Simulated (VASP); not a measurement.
Wanted: the native input for a VASP 6.6.1 run.

```
Task                   : single point
Functional             : PBE
Potentials or basis    : VASP PAW PBE potentials, release 64 (B, P)
Cutoff                 : 520 eV
k mesh                 : 10 × 10 × 10
Occupations            : fermi-dirac, width 0.02 eV
Spin                   : no spin polarisation
Dipole correction      : no
Further INCAR settings : ALGO = Normal; EDIFF = 1e-06; NBANDS = 11
```

The structure of BP lies in POSCAR:

```
BP
1.0
    0.0179056203      2.2635381325      2.2635381325
    2.2635381325      0.0179056203      2.2635381325
    2.2635381325      2.2635381325      0.0179056203
B P
1 1
Direct
    0.0003197658      0.0003197658      0.0003197658
    0.2496802342      0.2496802342      0.2496802342
```

This cell differs from its parent crystal: epitaxial 111 strain -1.0%.

The input as run:

INCAR

```
SYSTEM = BP
ALGO = Normal ; EDIFF = 1E-6
ENCUT = 520 ; GGA = PE
ISIF = 2 ; ISMEAR = -1
LASPH = .True. ; LCHARG = .True.
LELF = .True. ; LREAL = .False.
LVHAR = .True. ; LWAVE = .False.
NBANDS = 11 ; NELM = 60
PREC = Accurate ; SIGMA = 0.02
```

KPOINTS

```
k-points
0
Gamma
  10 10 10
  0 0 0
```

Potentials or basis: VASP PAW PBE potentials, release 64 (B, P).

Command:

```console
$ cat potpaw_PBE.64/B/POTCAR potpaw_PBE.64/P/POTCAR > POTCAR
$ mpirun -np 1 vasp_std > vasp.out
```

Results of the run:

| Property | Result |
| --- | --- |
| Pressure | 4.2 GPa |
| Largest force | 0.009 eV/Å |
| Band gap on the k mesh | 1.17 eV, indirect (least direct gap 3.25 eV) |

Caveat: the cell differs from its parent crystal (epitaxial 111 strain -1.0%).

Run time: 30 s on 1 thread of Intel Xeon 8259CL, with other jobs on the host, peak memory 0.15 GiB.
